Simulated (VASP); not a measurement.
# Cr (P6_3/mmc) in VASP: notebook, part 3 of 3

VASP 6.6.1.

## (6) Single point, RPBE (volume scaled by 1.12)

Input file INCAR:

```
SYSTEM = Cr
ALGO     = Normal         ! electronic algorithm
EDIFF    = 1E-7           ! SCF threshold, eV
ENCUT    = 520            ! plane-wave cutoff, eV
GGA      = RP             ! functional
ISIF     = 2              ! what is computed and relaxed
ISMEAR   = -1             ! smearing method
LASPH    = .TRUE.         ! aspherical terms in the spheres
LCHARG   = .TRUE.         ! write CHGCAR
LELF     = .TRUE.         ! ELF
LREAL    = .FALSE.        ! projectors in reciprocal space
LVHAR    = .TRUE.       
LWAVE    = .FALSE.        ! write WAVECAR
NBANDS   = 19             ! bands
NELM     = 100            ! most SCF steps
PREC     = Accurate       ! precision mode
SIGMA    = 0.1            ! smearing width, eV
```

Input file KPOINTS:

```
k-points
0
G
  16 16 8
  0 0 0
```

Input file POSCAR:

```
Cr
1.0
    2.6034163211      0.0000000000      0.0000000000
   -1.3017081605      2.2546246707      0.0000000000
    0.0000000000      0.0000000000      4.6506281916
Cr
2
Direct
    0.3333333333      0.6666666667      0.2500000000
    0.6666666667      0.3333333333      0.7500000000
```

Potentials or basis: VASP PAW PBE potentials, release 64 (Cr_pv).

Launch:

```sh
> cat potpaw_PBE.64/Cr_pv/POTCAR > POTCAR
> mpirun -np 1 vasp_std > vasp.out
```

OUTCAR:

```text
SYSTEM = Cr
   EDIFF = 1E-7
   ENCUT = 520
   GGA = RP
   ISIF = 2
   ISMEAR = -1
   LASPH = .TRUE.
   LREAL = .FALSE.
   NELM = 100
   PREC = Accurate

 ion  position               nearest neighbor table
   1  0.333  0.667  0.250-   2 2.77   2 2.77   2 2.77   2 2.77   2 2.77   2 2.77
   2  0.667  0.333  0.750-   1 2.77   1 2.77   1 2.77   1 2.77   1 2.77   1 2.77

  LATTYP: Found a hexagonal cell.
 ALAT       =     2.6034163211
 C/A-ratio  =     1.7863559331

  Lattice vectors:

 A1 = (   2.6034163211,   0.0000000000,   0.0000000000)
 A2 = (  -1.3017081605,   2.2546246707,   0.0000000000)
 A3 = (   0.0000000000,   0.0000000000,   4.6506281916)

Analysis of symmetry for initial positions (statically):
=====================================================================
 Subroutine PRICEL returns:
 Original cell was already a primitive cell.

 Routine SETGRP: Setting up the symmetry group for a
 hexagonal supercell.

 Subroutine GETGRP returns: Found 24 space group operations
 (whereof 12 operations were pure point group operations)
 out of a pool of 24 trial point group operations.

The static configuration has the point symmetry D_3d.
 The point group associated with its full space group is D_6h.

Analysis of symmetry for dynamics (positions and initial velocities):
=====================================================================
 Subroutine PRICEL returns:
 Original cell was already a primitive cell.

 Routine SETGRP: Setting up the symmetry group for a
 hexagonal supercell.

 Subroutine GETGRP returns: Found 24 space group operations
 (whereof 12 operations were pure point group operations)
 out of a pool of 24 trial point group operations.

The dynamic configuration has the point symmetry D_3d.
 The point group associated with its full space group is D_6h.

 Subroutine INISYM returns: Found 24 space group operations
 (whereof 12 operations are pure point group operations),
[... 111 lines left out ...]
   ISMEAR =    -1;   SIGMA  =   0.10  broadening in eV -4-tet -1-fermi 0-gaus
   EFERMI_NEDOS =   21; number of points for ismear=-14 and -15
   IALGO  =     38    algorithm
   IMIX   =      4    mixing-type and parameters
     AMIX     =   0.40;   BMIX     =  1.00
     AMIX_MAG =   1.60;   BMIX_MAG =  1.00
  volume/ion in A,a.u.               =      13.65        92.11
  Fermi-wavevector in a.u.,A,eV,Ry     =   1.568323  2.963700 33.465378  2.459636
  Thomas-Fermi vector in A             =   2.670371
   LORBIT       =      0    0 simple, 1 ext, 2 COOP (PROOUT), +10 PAW based schemes
   GGA     = RP    functional components
   LHFCALC =     F    Hartree Fock is set to
   AEXX    =    0.0000 exact exchange contribution
   IVDW    =     0    specifies the selected vdW correction
   LEPSILON=     F    determine dielectric tensor
   LRPA    =     F    only Hartree local field effects (RPA)
 non-spin polarized calculation
  energy-cutoff  :      520.00
  volume of cell :       27.30
 maximum number of plane-waves:       752
 NGX is ok and might be reduce to    20
   NGX =  9   NGY =  9   NGZ = 17

 number of electron      24.0000009 magnetization

 Free energy of the ion-electron system (eV)
  ---------------------------------------------------
  ext. energy  EPLUGINS =         0.00000000
  ---------------------------------------------------
  free energy    TOTEN  =       -17.03207578 eV

  energy without entropy =      -16.90753571  energy(sigma->0) =      -16.96980575

 E-fermi :   8.7493     XC(G=0): -12.5928

 val. band max:        8.7487216937   @ k =   0.3750   0.2500   0.0000
 cond. band min:       8.7494788325   @ k =   0.1250  -0.0000   0.3750
 fundamental gap:      0.0007571388
 Fermi energy:         8.7493355201

 k-point     1 :       0.0000    0.0000    0.0000
  band No.  band energies     occupation
      1     -34.4969      2.00000
      2     -34.0823      2.00000
      3     -33.9474      2.00000
      4     -33.9474      2.00000
      5     -33.9060      2.00000
      6     -33.9060      2.00000
[... 505 lines left out ...]
      6     -34.0728      2.00000
[... 11 lines left out ...]
     18      16.1272      0.00000
     19      16.1542      0.00000

 [... further k-points ...]

------------------------ aborting loop because EDIFF is reached ----------------------------------------

  FORCE on cell =-STRESS in cart. coord.  units (eV):
  Direction    XX          YY          ZZ          XY          YZ          ZX
  --------------------------------------------------------------------------------------
  -------------------------------------------------------------------------------------
  Total       -3.4979314     -3.4979314     -3.1243249     -0.0000000      0.0000000      0.0000000
  in kB     -205.3016210   -205.3016210   -183.3737960     -0.0000000      0.0000000      0.0000000
  external PRESSURE =    -197.9923460 kB  Pullay stress =       0.0000000 kB

 VOLUME and BASIS-vectors are now :
 -----------------------------------------------------------------------------
  energy-cutoff  :      520.00
  volume of cell :       27.30
      direct lattice vectors                 reciprocal lattice vectors
     2.603416321  0.000000000  0.000000000     0.384110675  0.221766402  0.000000000
    -1.301708161  2.254624671  0.000000000     0.000000000  0.443532803  0.000000000
     0.000000000  0.000000000  4.650628192     0.000000000  0.000000000  0.215024715

 POSITION                                       TOTAL-FORCE (eV/Angst)
 -----------------------------------------------------------------------------------
     -0.00000      1.50308      1.16266        -0.000000     -0.000000      0.000000
      1.30171      0.75154      3.48797         0.000000      0.000000      0.000000
 -----------------------------------------------------------------------------------
    total drift:                               -0.000000      0.000000     -0.000000

  FREE ENERGIE OF THE ION-ELECTRON SYSTEM (eV)
  ---------------------------------------------------
  free  energy   TOTEN  =       -17.0320757838 eV

  energy  without entropy=      -16.9075357143  energy(sigma->0) =      -16.96980575
```

stdout:

```text
POSCAR found type information on POSCAR Cr
 POSCAR found :  1 types and       2 ions
 scaLAPACK will be used
 -----------------------------------------------------------------------------
|                                                                             |
|                                                                             |
|     You enforced a specific xc type in the INCAR file but a different       |
|     I HOPE YOU KNOW WHAT YOU ARE DOING!                                     |
|                                                                             |
 -----------------------------------------------------------------------------

 LDA part: xc-table for (Slater+PW92), standard interpolation
 POSCAR, INCAR and KPOINTS ok, starting setup
 FFT: planning ... GRIDC
 FFT: planning ... GRID_SOFT
 FFT: planning ... GRID
 WAVECAR not read
 entering main loop
```

It took 66 s on 1 thread of Intel Xeon Platinum 8375C at 2.90GHz (Ice Lake), shared host; peak memory 0.18 GiB.

Results:

```yaml
Free_energy: -17.0321 eV
Pressure: -19.8 GPa
Band_gap_on_the_k_mesh: zero (band 12 reaches 9.56 eV, above the bottom of band 13 at 8.50 eV)
```

Levels at points of the mesh, in eV from the Fermi level:
```
           k point  band 9  band 10  band 11  band 12  band 13  band 14  band 15  band 16
(0.00, 0.00, 0.00)   -0.99    -0.34    -0.26    -0.26     0.00     0.00     0.90     0.90
(0.50, 0.00, 0.00)   -2.77    -0.75    -0.63    -0.26    -0.08     1.89     2.32     2.42
(0.00, 0.00, 0.50)   -1.34    -1.34    -0.24    -0.24    -0.24    -0.24     1.49     1.49
(0.50, 0.00, 0.50)   -2.02    -2.02     0.80     0.80     1.02     1.02     2.37     2.37
```

Caveat: the PAW data sets were made with another functional, which shifts forces and pressure a little; the run has no spin polarisation. Spin polarisation is off, so any magnetic state and its effect on volume and gap are missing.

## (7) The runs side by side

| cell | gap on the mesh (eV) | pressure (GPa) |
| --- | --- | --- |
| a = 2.473, b = 2.473, c = 4.418 Å, angles 90.0, 90.0, 120.0°, 2 atoms | none | 9.5 |
| a = 2.507, b = 2.507, c = 4.478 Å, angles 90.0, 90.0, 120.0°, 2 atoms | none | -0.3 |
| a = 2.540, b = 2.540, c = 4.537 Å, angles 90.0, 90.0, 120.0°, 2 atoms | none | -8.2 |
| a = 2.572, b = 2.572, c = 4.595 Å, angles 90.0, 90.0, 120.0°, 2 atoms | none | -14.6 |
| a = 2.603, b = 2.603, c = 4.651 Å, angles 90.0, 90.0, 120.0°, 2 atoms | none | -19.8 |

Alike in all rows: task single point; level RPBE; potentials or basis VASP PAW PBE potentials, release 64 (Cr_pv); no spin polarisation; k mesh 16 × 16 × 8; cutoff (eV) 520; smearing fermi-dirac 0.1 eV.

Caveats: the PAW data sets were made with another functional, which shifts forces and pressure a little; the run has no spin polarisation.

Absolute energies hang on the potentials; compare differences alone.
